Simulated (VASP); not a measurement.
# NaTeSe (P4/nmm) in VASP: single point with PBE

Aim: the single point of NaTeSe with PBE.

Everything below comes from runs of VASP 6.6.1. Logs are shortened: lines on timing, memory, paths and dates and some standing lists are left out, and cuts for length are marked.

**1. The cell of the first run**

Symmetry: P4/nmm, No. 129, tetragonal system. Conventional cell: a = 4.568 Å, b = 4.568 Å, c = 7.599 Å, α = 90.00°, β = 90.00°, γ = 90.00°. Se (site symmetry 4mm) has 4 Te at 2.84 Å and 5 Na at 3.25 to 3.37 Å within 3.7 Å. Na (site symmetry 4mm) has 6 Se at 3.25 to 4.35 Å and 4 Te at 3.50 Å and 8 Na at 3.96 to 4.57 Å within 4.6 Å. Te (site symmetry -4m2) has 4 Se at 2.84 Å and 4 Te at 3.23 Å and 4 Na at 3.50 Å within 3.7 Å.

**2. Single point, PBE**

The input, INCAR:

```
SYSTEM = NaTeSe
  PREC = Accurate
  ENCUT = 500
  EDIFF = 1E-6
  ISMEAR = -1
  SIGMA = 0.1
  LREAL = .False.
  LASPH = .True.
  NELM = 120
  ALGO = Normal
  ISIF = 2
  LWAVE = .False.
  LCHARG = .True.
  GGA = PE
  LELF = .True.
  LVHAR = .True.
  NBANDS = 28
  GGA_COMPAT = .False.
```

The input, KPOINTS:

```
regular mesh
0
Gamma
  4 4 3
  0 0 0
```

The input, POSCAR:

```
NaTeSe
1.0
    4.5683020000      0.0000000000      0.0000000000
    0.0000000000      4.5683020000      0.0000000000
    0.0000000000      0.0000000000      7.5989810000
Se Na Te
2 2 2
Direct
    0.2500000000      0.2500000000      0.7230000000
    0.7500000000      0.7500000000      0.2770000000
    0.2500000000      0.2500000000      0.1510000000
    0.7500000000      0.7500000000      0.8490000000
    0.7500000000      0.2500000000      0.5000000000
    0.2500000000      0.7500000000      0.5000000000
```

Potentials or basis: VASP PAW PBE potentials, release 64 (Se, Na_pv, Te).

Launch:

```console
> cat potpaw_PBE.64/Se/POTCAR potpaw_PBE.64/Na_pv/POTCAR potpaw_PBE.64/Te/POTCAR > POTCAR
> mpirun -np 1 vasp_std > vasp.out
```

OUTCAR:

```text
SYSTEM = NaTeSe
   PREC = Accurate
   ENCUT = 500
   EDIFF = 1E-6
   ISMEAR = -1
   LREAL = .False.
   LASPH = .True.
   NELM = 120
   ISIF = 2
   GGA = PE

 ion  position               nearest neighbor table
   1  0.250  0.250  0.723-   5 2.84   6 2.84   6 2.84   5 2.84
   2  0.750  0.750  0.277-   5 2.84   6 2.84   5 2.84   6 2.84
   3  0.250  0.250  0.151-
   4  0.750  0.750  0.849-
   5  0.750  0.250  0.500-   1 2.84   2 2.84   2 2.84   1 2.84   6 3.23   6 3.23   6 3.23   6 3.23

   6  0.250  0.750  0.500-   1 2.84   2 2.84   1 2.84   2 2.84   5 3.23   5 3.23   5 3.23   5 3.23

  LATTYP: Found a simple tetragonal cell.
 ALAT       =     4.5683020000
 C/A-ratio  =     1.6634147655

  Lattice vectors:

 A1 = (   4.5683020000,   0.0000000000,   0.0000000000)
 A2 = (   0.0000000000,   4.5683020000,   0.0000000000)
 A3 = (   0.0000000000,   0.0000000000,   7.5989810000)

Analysis of symmetry for initial positions (statically):
=====================================================================
 Subroutine PRICEL returns:
 Original cell was already a primitive cell.

 Routine SETGRP: Setting up the symmetry group for a
 simple tetragonal supercell.

 Subroutine GETGRP returns: Found 16 space group operations
 (whereof  4 operations were pure point group operations)
 out of a pool of 16 trial point group operations.

The static configuration has the point symmetry C_2h.
 The point group associated with its full space group is D_4h.

Analysis of symmetry for dynamics (positions and initial velocities):
=====================================================================
 Subroutine PRICEL returns:
 Original cell was already a primitive cell.

 Routine SETGRP: Setting up the symmetry group for a
 simple tetragonal supercell.

 Subroutine GETGRP returns: Found 16 space group operations
 (whereof  4 operations were pure point group operations)
 out of a pool of 16 trial point group operations.

The dynamic configuration has the point symmetry C_2h.
 The point group associated with its full space group is D_4h.

 Subroutine INISYM returns: Found 16 space group operations
 (whereof  4 operations are pure point group operations),
 and found     1 'primitive' translations

----------------------------------------------------------------------------------------

                                     Primitive cell

  volume of cell :     158.5860

  direct lattice vectors                    reciprocal lattice vectors
     4.568302000  0.000000000  0.000000000     0.218899714  0.000000000  0.000000000
     0.000000000  4.568302000  0.000000000     0.000000000  0.218899714  0.000000000
     0.000000000  0.000000000  7.598981000     0.000000000  0.000000000  0.131596592

  length of vectors
     4.568302000  4.568302000  7.598981000     0.218899714  0.218899714  0.131596592

  position of ions in fractional coordinates (direct lattice)
     0.250000000  0.250000000  0.723000000
     0.750000000  0.750000000  0.277000000
     0.250000000  0.250000000  0.151000000
     0.750000000  0.750000000  0.849000000
     0.750000000  0.250000000  0.500000000
     0.250000000  0.750000000  0.500000000

  ion indices of the primitive-cell ions
   primitive index   ion index
                 1           1
                 2           2
                 3           3
                 4           4
                 5           5
                 6           6

----------------------------------------------------------------------------------------

 KPOINTS: regular mesh

Automatic generation of k-mesh.
 Grid dimensions read from file:
 generate k-points for:    4    4    3

 Generating k-lattice:

  Cartesian coordinates                     Fractional coordinates (reciprocal lattice)
     0.054724928  0.000000000  0.000000000     0.250000000  0.000000000  0.000000000
     0.000000000  0.054724928  0.000000000     0.000000000  0.250000000  0.000000000
     0.000000000  0.000000000  0.043865531     0.000000000  0.000000000  0.333333333

  Length of vectors
     0.054724928  0.054724928  0.043865531

  Shift w.r.t. Gamma in fractional coordinates (k-lattice)
     0.000000000  0.000000000  0.000000000

 Subroutine IBZKPT returns following result:
 ===========================================

 Found     12 irreducible k-points:

 Following reciprocal coordinates:
            Coordinates               Weight
  0.000000  0.000000  0.000000      1.000000
  0.250000  0.000000  0.000000      4.000000
  0.500000  0.000000  0.000000      2.000000
  0.250000  0.250000  0.000000      4.000000
  0.500000  0.250000  0.000000      4.000000
  0.500000  0.500000  0.000000      1.000000
  0.000000  0.000000  0.333333      2.000000
  0.250000  0.000000  0.333333      8.000000
  0.500000  0.000000  0.333333      4.000000
  0.250000  0.250000  0.333333      8.000000
  0.500000  0.250000  0.333333      8.000000
  0.500000  0.500000  0.333333      2.000000
   k-points           NKPTS =     12   k-points in BZ     NKDIM =     12   number of bands    NBANDS=     28
   number of dos      NEDOS =    301   number of ions     NIONS =      6
   total plane-waves  NPLWV =  72576
   dimension x,y,z NGX =    36 NGY =   36 NGZ =   56
   dimension x,y,z NGXF=    72 NGYF=   72 NGZF=  112
   ions per type =               2   2   2
   NGX,Y,Z   is equivalent  to a cutoff of  13.10, 13.10, 12.25 a.u.
   NGXF,Y,Z  is equivalent  to a cutoff of  26.20, 26.20, 24.50 a.u.
 SYSTEM =  NaTeSe
   PREC   = accura    normal or accurate (medium, high low for compatibility)
   ISTART =      0    job   : 0-new  1-cont  2-samecut
   ICHARG =      2    charge: 1-file 2-atom 10-const
   ISPIN  =      1    spin polarized calculation?
   LNONCOLLINEAR =      F non collinear calculations
   LSORBIT =      F    spin-orbit coupling
   LASPH  =      T    aspherical Exc in radial PAW
   ENCUT  =  500.0 eV  36.75 Ry    6.06 a.u.   8.33  8.33 13.85*2*pi/ulx,y,z
   NELM   =    120;   NELMIN=  2; NELMDL= -5     # of ELM steps
   EDIFF  = 0.1E-05   stopping-criterion for ELM
   LREAL  =      F    real-space projection
   EDIFFG = 0.1E-04   stopping-criterion for IOM
   NSW    =      0    number of steps for IOM
   IBRION =     -1    ionic relax: 0-MD 1-quasi-New 2-CG
   NFREE  =      0    steps in history (QN), initial steepest desc. (CG)
   ISIF   =      2    stress and relaxation
   ISYM   =      2    0-nonsym 1-usesym 2-fastsym
   POTIM  = 0.5000    time-step for ionic-motion
   TEBEG  =    0.0;   TEEND  =   0.0 temperature during run
   PSTRESS=    0.0 pullay stress
   NELECT =      38.0000    total number of electrons
   NUPDOWN=      -1.0000    fix difference up-down
   EMIN   =  10.00;   EMAX   =-10.00  energy-range for DOS
   EFERMI =   0.00;   METHOD = LEGACY
   ISMEAR =    -1;   SIGMA  =   0.10  broadening in eV -4-tet -1-fermi 0-gaus
   EFERMI_NEDOS =   21; number of points for ismear=-14 and -15
   IALGO  =     38    algorithm
   IMIX   =      4    mixing-type and parameters
     AMIX     =   0.40;   BMIX     =  1.00
     AMIX_MAG =   1.60;   BMIX_MAG =  1.00
  volume/ion in A,a.u.               =      26.43       178.37
  Fermi-wavevector in a.u.,A,eV,Ry     =   1.016828  1.921527 14.067610  1.033940
  Thomas-Fermi vector in A             =   2.150195
   LORBIT       =      0    0 simple, 1 ext, 2 COOP (PROOUT), +10 PAW based schemes
   GGA     = PE    functional components
   LHFCALC =     F    Hartree Fock is set to
   AEXX    =    0.0000 exact exchange contribution
   IVDW    =     0    specifies the selected vdW correction
   LEPSILON=     F    determine dielectric tensor
   LRPA    =     F    only Hartree local field effects (RPA)
 non-spin polarized calculation
  energy-cutoff  :      500.00
  volume of cell :      158.59
 maximum number of plane-waves:      4052
 NGX is ok and might be reduce to    36

 number of electron      37.9999977 magnetization

 Free energy of the ion-electron system (eV)
  ---------------------------------------------------
  ext. energy  EPLUGINS =         0.00000000
  ---------------------------------------------------
  free energy    TOTEN  =       -14.81384276 eV

  energy without entropy =      -14.57589578  energy(sigma->0) =      -14.69486927

 E-fermi :   4.5894     XC(G=0):  -8.7954

 val. band max:        4.5854398718   @ k =   0.2500   0.2500   0.0000
 cond. band min:       4.5910170544   @ k =   0.2500   0.2500   0.3333
 fundamental gap:      0.0055771826
 Fermi energy:         4.5893563966

 k-point     1 :       0.0000    0.0000    0.0000
  band No.  band energies     occupation
      1     -19.9922      2.00000
      2     -19.9922      2.00000
      3     -19.9870      2.00000
      4     -19.9870      2.00000
      5     -19.9839      2.00000
      6     -19.9787      2.00000
[... 20 lines left out ...]
     27      10.1781      0.00000
     28      10.4133      0.00000

 k-point     2 :       0.2500    0.0000    0.0000
  band No.  band energies     occupation
      1     -19.9932      2.00000
      2     -19.9914      2.00000
      3     -19.9898      2.00000
      4     -19.9877      2.00000
      5     -19.9821      2.00000
      6     -19.9788      2.00000
[... 20 lines left out ...]
     27      10.2423      0.00000
     28      10.9905      0.00000

 k-point     3 :       0.5000    0.0000    0.0000
  band No.  band energies     occupation
      1     -19.9931      2.00000
      2     -19.9931      2.00000
      3     -19.9894      2.00000
      4     -19.9894      2.00000
      5     -19.9799      2.00000
      6     -19.9799      2.00000
[... 244 lines left out ...]
      3     -19.9889      2.00000
      4     -19.9889      2.00000
      5     -19.9802      2.00000
      6     -19.9802      2.00000
[... 20 lines left out ...]
     27      10.5844      0.00000
     28      10.5844      0.00000

 k-point    12 :       0.5000    0.5000    0.3333
  band No.  band energies     occupation
      1     -19.9950      2.00000
      2     -19.9950      2.00000
      3     -19.9881      2.00000
      4     -19.9881      2.00000
      5     -19.9807      2.00000
      6     -19.9807      2.00000
[... 20 lines left out ...]
     27      10.9047      0.00000
     28      10.9056      0.00000

------------------------ aborting loop because EDIFF is reached ----------------------------------------

  FORCE on cell =-STRESS in cart. coord.  units (eV):
  Direction    XX          YY          ZZ          XY          YZ          ZX
  --------------------------------------------------------------------------------------
  -------------------------------------------------------------------------------------
  Total        7.7852508      7.7852508      8.8156185      0.0000000      0.0000000      0.0000000
  in kB       78.6535300     78.6535300     89.0632208      0.0000000      0.0000000      0.0000000
  external PRESSURE =      82.1234269 kB  Pullay stress =       0.0000000 kB

 VOLUME and BASIS-vectors are now :
 -----------------------------------------------------------------------------
  energy-cutoff  :      500.00
  volume of cell :      158.59
      direct lattice vectors                 reciprocal lattice vectors
     4.568302000  0.000000000  0.000000000     0.218899714  0.000000000  0.000000000
     0.000000000  4.568302000  0.000000000     0.000000000  0.218899714  0.000000000
     0.000000000  0.000000000  7.598981000     0.000000000  0.000000000  0.131596592

 POSITION                                       TOTAL-FORCE (eV/Angst)
 -----------------------------------------------------------------------------------
      1.14208      1.14208      5.49406         0.000000     -0.000000      3.266995
      3.42623      3.42623      2.10492        -0.000000      0.000000     -3.266995
      1.14208      1.14208      1.14745         0.000000     -0.000000     -0.137198
      3.42623      3.42623      6.45153        -0.000000     -0.000000      0.137198
      3.42623      1.14208      3.79949        -0.000000      0.000000      0.000000
      1.14208      3.42623      3.79949         0.000000     -0.000000     -0.000000
 -----------------------------------------------------------------------------------
    total drift:                                0.000000      0.000000      0.000000

  FREE ENERGIE OF THE ION-ELECTRON SYSTEM (eV)
  ---------------------------------------------------
  free  energy   TOTEN  =       -14.8138427619 eV

  energy  without entropy=      -14.5758957816  energy(sigma->0) =      -14.69486927
```

Run time: 44 s. Hardware: 1 thread of Intel Xeon 8481C, shared host; peak memory 0.26 GiB.

Results:

```
Free energy            : -14.8138 eV
Pressure               : 8.2 GPa
Largest force          : 3.267 eV/Å
Band gap on the k mesh : zero (bands 19 and 20 overlap by 2.17 eV)
```

Forces on the atoms (eV/Å):
```
Se   0.000  0.000  3.267
Se   0.000  0.000 -3.267
Na   0.000  0.000 -0.137
Na   0.000  0.000  0.137
Te   0.000  0.000  0.000
Te   0.000  0.000  0.000
```

Caveat: the cell stands under pressure; spin-orbit coupling is left out, which moves the levels of the heavy elements; forces of over 1 eV/Å act on the atoms, so gaps and moduli don't describe the material at rest.
